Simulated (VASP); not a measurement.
# Cr (Im-3m) in VASP: single point with PBEsol

Aim: the single point of Cr with PBEsol.

Program: VASP 6.6.1. These are calculated values, not measurements. Logs are shortened: lines on timing, memory, paths and dates and some standing lists are left out, and cuts for length are marked.

**1. The cell of the first run**

The structure is cubic, space group Im-3m (No. 229). The conventional cell has a = 2.815 Å, b = 2.815 Å, c = 2.815 Å, α = 90.00°, β = 90.00°, γ = 90.00°. Within 3.2 Å of Cr (site symmetry m-3m) lie 14 Cr at 2.44 to 2.81 Å.

**2. Single point, PBEsol, collinear spin, ferromagnetic start**

The input, INCAR:

```
SYSTEM = Cr
PREC = Accurate
ENCUT = 520
EDIFF = 1E-6
ISMEAR = -1
SIGMA = 0.08
LREAL = .False.
LASPH = .True.
NELM = 150
ALGO = Normal
ISIF = 2
LWAVE = .False.
LCHARG = .False.
ISPIN = 2
MAGMOM = 2 2
LORBIT = 11
LMAXMIX = 4
GGA = PS
NBANDS = 23
```

The input, KPOINTS:

```
Automatic mesh
0
Gamma
  18 18 10
  0 0 0
```

The input, POSCAR:

```
Cr
1.0
   -1.4073844917      1.4073844917      1.4073844917
    1.4073844917     -1.4073844917      1.4073844917
    2.8147689833      2.8147689833      0.0000000000
Cr
2
Direct
    0.0000000000      0.0000000000      0.0000000000
    0.5000000000      0.5000000000      0.5000000000
```

Potentials or basis: VASP PAW PBE potentials, release 64 (Cr_pv).

Started as:

```sh
$ cat potpaw_PBE.64/Cr_pv/POTCAR > POTCAR
$ mpirun -np 1 vasp_std > vasp.out
```

OUTCAR:

```text
SYSTEM = Cr
   PREC = Accurate
   ENCUT = 520
   EDIFF = 1E-6
   ISMEAR = -1
   LREAL = .False.
   LASPH = .True.
   NELM = 150
   ISIF = 2
   ISPIN = 2
   LORBIT = 11
   GGA = PS

 ion  position               nearest neighbor table
   1  0.000  0.000  0.000-   2 2.44   2 2.44   2 2.44   2 2.44   2 2.81   2 2.81   2 2.81   2 2.81

   2  0.500  0.500  0.500-   1 2.44   1 2.44   1 2.44   1 2.44   1 2.81   1 2.81   1 2.81   1 2.81

  LATTYP: Found a base centered orthorhombic cell.
 ALAT       =     2.8147689834
 B/A-ratio  =     1.4142135624
 C/A-ratio  =     1.4142135623

  Lattice vectors:

 A1 = (  -1.4073844917,   1.4073844917,   1.4073844917)
 A2 = (   1.4073844917,  -1.4073844917,   1.4073844917)
 A3 = (   2.8147689833,   2.8147689833,   0.0000000000)

Analysis of symmetry for initial positions (statically):
=====================================================================
 Subroutine PRICEL returns following result:

  LATTYP: Found a body centered cubic cell.
 ALAT       =     2.8147689834

  Lattice vectors:

 A1 = (  -1.4073844917,   1.4073844917,  -1.4073844917)
 A2 = (  -1.4073844917,  -1.4073844917,   1.4073844917)
 A3 = (   1.4073844917,   1.4073844917,   1.4073844917)

   2 primitive cells build up your supercell.

 Routine SETGRP: Setting up the symmetry group for a
 base centered orthorhombic supercell.

 Subroutine GETGRP returns: Found  8 space group operations
 (whereof  8 operations were pure point group operations)
 out of a pool of  8 trial point group operations.

The static configuration has the point symmetry D_2h.

Analysis of symmetry for dynamics (positions and initial velocities):
=====================================================================
 Subroutine PRICEL returns following result:

  LATTYP: Found a body centered cubic cell.
 ALAT       =     2.8147689834

  Lattice vectors:

 A1 = (  -1.4073844917,   1.4073844917,  -1.4073844917)
 A2 = (  -1.4073844917,  -1.4073844917,   1.4073844917)
 A3 = (   1.4073844917,   1.4073844917,   1.4073844917)

   2 primitive cells build up your supercell.

 Routine SETGRP: Setting up the symmetry group for a
 base centered orthorhombic supercell.

 Subroutine GETGRP returns: Found  8 space group operations
 (whereof  8 operations were pure point group operations)
 out of a pool of  8 trial point group operations.

The dynamic configuration has the point symmetry D_2h.

Analysis of structural, dynamic, and magnetic symmetry:
=====================================================================
 Subroutine PRICEL returns following result:

  LATTYP: Found a body centered cubic cell.
 ALAT       =     2.8147689834

  Lattice vectors:

 A1 = (  -1.4073844917,   1.4073844917,  -1.4073844917)
 A2 = (  -1.4073844917,  -1.4073844917,   1.4073844917)
 A3 = (   1.4073844917,   1.4073844917,   1.4073844917)

   2 primitive cells build up your supercell.

 Routine SETGRP: Setting up the symmetry group for a
 base centered orthorhombic supercell.

 Subroutine GETGRP returns: Found  8 space group operations
 (whereof  8 operations were pure point group operations)
 out of a pool of  8 trial point group operations.

The overall configuration has the point symmetry D_2h.

 Subroutine INISYM returns: Found  8 space group operations
 (whereof  8 operations are pure point group operations),
 and found     2 'primitive' translations

----------------------------------------------------------------------------------------

                                     Primitive cell

  volume of cell :      11.1506

  direct lattice vectors                    reciprocal lattice vectors
    -1.407384492  1.407384492 -1.407384492    -0.355268942  0.355268942  0.000000000
    -1.407384492 -1.407384492  1.407384492    -0.355268942 -0.000000000  0.355268942
     1.407384492  1.407384492  1.407384492     0.000000000  0.355268942  0.355268942

  length of vectors
     2.437661445  2.437661445  2.437661445     0.502426157  0.502426157  0.502426157

  position of ions in fractional coordinates (direct lattice)
     0.000000000  0.000000000  0.000000000

  ion indices of the primitive-cell ions
   primitive index   ion index
                 1           1

----------------------------------------------------------------------------------------

 KPOINTS: Automatic mesh

Automatic generation of k-mesh.
 Grid dimensions read from file:
 generate k-points for:   18   18   10

 Generating k-lattice:

  Cartesian coordinates                     Fractional coordinates (reciprocal lattice)
    -0.009868582  0.009868582  0.019737163     0.055555556  0.000000000  0.000000000
     0.009868582 -0.009868582  0.019737163     0.000000000  0.055555556  0.000000000
     0.017763447  0.017763447  0.000000000     0.000000000  0.000000000  0.100000000

  Length of vectors
     0.024172990  0.024172990  0.025121308

  Shift w.r.t. Gamma in fractional coordinates (k-lattice)
     0.000000000  0.000000000  0.000000000

 Subroutine IBZKPT returns following result:
 ===========================================

 Found    546 irreducible k-points:

 Following reciprocal coordinates:
            Coordinates               Weight
  0.000000  0.000000  0.000000      1.000000
  0.055556  0.000000  0.000000      4.000000
  0.111111  0.000000  0.000000      4.000000
  0.166667  0.000000  0.000000      4.000000
  0.222222  0.000000  0.000000      4.000000
  0.277778  0.000000  0.000000      4.000000
[... 16 lines left out ...]
 -0.277778  0.055556  0.000000      4.000000
 -0.222222  0.055556  0.000000      4.000000
 [... further k-points ...]
   k-points           NKPTS =    546   k-points in BZ     NKDIM =    546   number of bands    NBANDS=     23
   number of dos      NEDOS =    301   number of ions     NIONS =      2
   total plane-waves  NPLWV =   9720
   dimension x,y,z NGX =    18 NGY =   18 NGZ =   30
   dimension x,y,z NGXF=    36 NGYF=   36 NGZF=   60
   ions per type =               2
   NGX,Y,Z   is equivalent  to a cutoff of  12.28, 12.28, 12.53 a.u.
   NGXF,Y,Z  is equivalent  to a cutoff of  24.55, 24.55, 25.06 a.u.
 SYSTEM =  Cr
   PREC   = accura    normal or accurate (medium, high low for compatibility)
   ISTART =      0    job   : 0-new  1-cont  2-samecut
   ICHARG =      2    charge: 1-file 2-atom 10-const
   ISPIN  =      2    spin polarized calculation?
   LNONCOLLINEAR =      F non collinear calculations
   LSORBIT =      F    spin-orbit coupling
   LASPH  =      T    aspherical Exc in radial PAW
   ENCUT  =  520.0 eV  38.22 Ry    6.18 a.u.   4.53  4.53  7.40*2*pi/ulx,y,z
   NELM   =    150;   NELMIN=  2; NELMDL= -5     # of ELM steps
   EDIFF  = 0.1E-05   stopping-criterion for ELM
   LREAL  =      F    real-space projection
   EDIFFG = 0.1E-04   stopping-criterion for IOM
   NSW    =      0    number of steps for IOM
   IBRION =     -1    ionic relax: 0-MD 1-quasi-New 2-CG
   NFREE  =      0    steps in history (QN), initial steepest desc. (CG)
   ISIF   =      2    stress and relaxation
   ISYM   =      2    0-nonsym 1-usesym 2-fastsym
   POTIM  = 0.5000    time-step for ionic-motion
   TEBEG  =    0.0;   TEEND  =   0.0 temperature during run
   PSTRESS=    0.0 pullay stress
   NELECT =      24.0000    total number of electrons
   NUPDOWN=      -1.0000    fix difference up-down
   EMIN   =  10.00;   EMAX   =-10.00  energy-range for DOS
   EFERMI =   0.00;   METHOD = LEGACY
   ISMEAR =    -1;   SIGMA  =   0.08  broadening in eV -4-tet -1-fermi 0-gaus
   EFERMI_NEDOS =   21; number of points for ismear=-14 and -15
   IALGO  =     38    algorithm
   IMIX   =      4    mixing-type and parameters
     AMIX     =   0.40;   BMIX     =  1.00
     AMIX_MAG =   1.60;   BMIX_MAG =  1.00
  volume/ion in A,a.u.               =      11.15        75.25
  Fermi-wavevector in a.u.,A,eV,Ry     =   1.677654  3.170307 38.293926  2.814524
  Thomas-Fermi vector in A             =   2.761882
   LORBIT       =     11    0 simple, 1 ext, 2 COOP (PROOUT), +10 PAW based schemes
   GGA     = PS    functional components
   LHFCALC =     F    Hartree Fock is set to
   AEXX    =    0.0000 exact exchange contribution
   IVDW    =     0    specifies the selected vdW correction
   LEPSILON=     F    determine dielectric tensor
   LRPA    =     F    only Hartree local field effects (RPA)
 spin polarized calculation
  energy-cutoff  :      520.00
  volume of cell :       22.30
 maximum number of plane-waves:       621
   NGX =  9   NGY =  9   NGZ = 15

 number of electron      23.9999983 magnetization      -0.0003360

 number of electron      23.9999983 magnetization       0.0000086

 Free energy of the ion-electron system (eV)
  ---------------------------------------------------
  ext. energy  EPLUGINS =         0.00000000
  ---------------------------------------------------
  free energy    TOTEN  =       -20.49785872 eV

  energy without entropy =      -20.46698528  energy(sigma->0) =      -20.48242200

 E-fermi :  11.3440     XC(G=0): -14.0425

 val. band max:       11.3438618550   @ k =   0.3889   0.2778   0.1000
 cond. band min:      11.3443992416   @ k =  -0.1667   0.1111   0.3000
 fundamental gap:      0.0005373866
 Fermi energy:        11.3440008530

 spin component 1

 k-point     1 :       0.0000    0.0000    0.0000
  band No.  band energies     occupation
      1     -32.2319      1.00000
      2     -31.5204      1.00000
      3     -31.2056      1.00000
      4     -31.1976      1.00000
      5     -31.1968      1.00000
      6     -31.1956      1.00000
[... 613 lines left out ...]
     22      25.6267      0.00000
     23      31.5660      0.00000

 [... further k-points ...]

 spin component 2

 k-point     1 :       0.0000    0.0000    0.0000
  band No.  band energies     occupation
      1     -32.2321      1.00000
      2     -31.5206      1.00000
      3     -31.2058      1.00000
      4     -31.1978      1.00000
      5     -31.1970      1.00000
      6     -31.1958      1.00000
[... 613 lines left out ...]
     22      25.6267      0.00000
     23      31.5657      0.00000

 [... further k-points ...]
[... 5 lines left out ...]
  --------------------------------------------------------------------------------------
  -------------------------------------------------------------------------------------
  Total       -0.1044698     -0.1044698     -0.0943623      0.0046957      0.0000000      0.0000000
  in kB       -7.5053833     -7.5053833     -6.7792338      0.3373493      0.0000000      0.0000000
  external PRESSURE =      -7.2633335 kB  Pullay stress =       0.0000000 kB

 VOLUME and BASIS-vectors are now :
 -----------------------------------------------------------------------------
  energy-cutoff  :      520.00
  volume of cell :       22.30
      direct lattice vectors                 reciprocal lattice vectors
    -1.407384492  1.407384492  1.407384492    -0.177634471  0.177634471  0.355268942
     1.407384492 -1.407384492  1.407384492     0.177634471 -0.177634471  0.355268942
     2.814768983  2.814768983  0.000000000     0.177634471  0.177634471  0.000000000

 POSITION                                       TOTAL-FORCE (eV/Angst)
 -----------------------------------------------------------------------------------
      0.00000      0.00000      0.00000        -0.000000     -0.000000     -0.000000
      1.40738      1.40738      1.40738         0.000000      0.000000      0.000000
 -----------------------------------------------------------------------------------
    total drift:                               -0.000000      0.000000     -0.000000

  FREE ENERGIE OF THE ION-ELECTRON SYSTEM (eV)
  ---------------------------------------------------
  free  energy   TOTEN  =       -20.4978587220 eV

  energy  without entropy=      -20.4669852791  energy(sigma->0) =      -20.48242200

 total charge

# of ion       s       p       d       tot
------------------------------------------
    1        0.443   6.432   4.258  11.134
    2        0.443   6.432   4.258  11.134
--------------------------------------------------
tot          0.887  12.865   8.516  22.267

 magnetization (x)

# of ion       s       p       d       tot
------------------------------------------
    1        0.000   0.000   0.000   0.000
    2        0.000   0.000   0.000   0.000
--------------------------------------------------
tot          0.000   0.000   0.000   0.000
```

Run time: 5.2 min. Hardware: 1 thread of Intel Xeon 8259CL, shared host; peak memory 0.44 GiB.

Results:

- Free energy: -20.4979 eV
- Pressure: -0.7 GPa
- Band gap on the k mesh: zero (filled and empty bands overlap)
- Net moment: 0.00 μB per cell
- Valence electrons inside the program's atomic spheres: Cr 11.13

Caveat: an empty level that is flat over the whole mesh can mark a ghost state of the potentials, or a narrow d or f band; the moments typed at the start vanished in this run; the PAW data sets were made with another functional, which shifts forces and pressure a little.
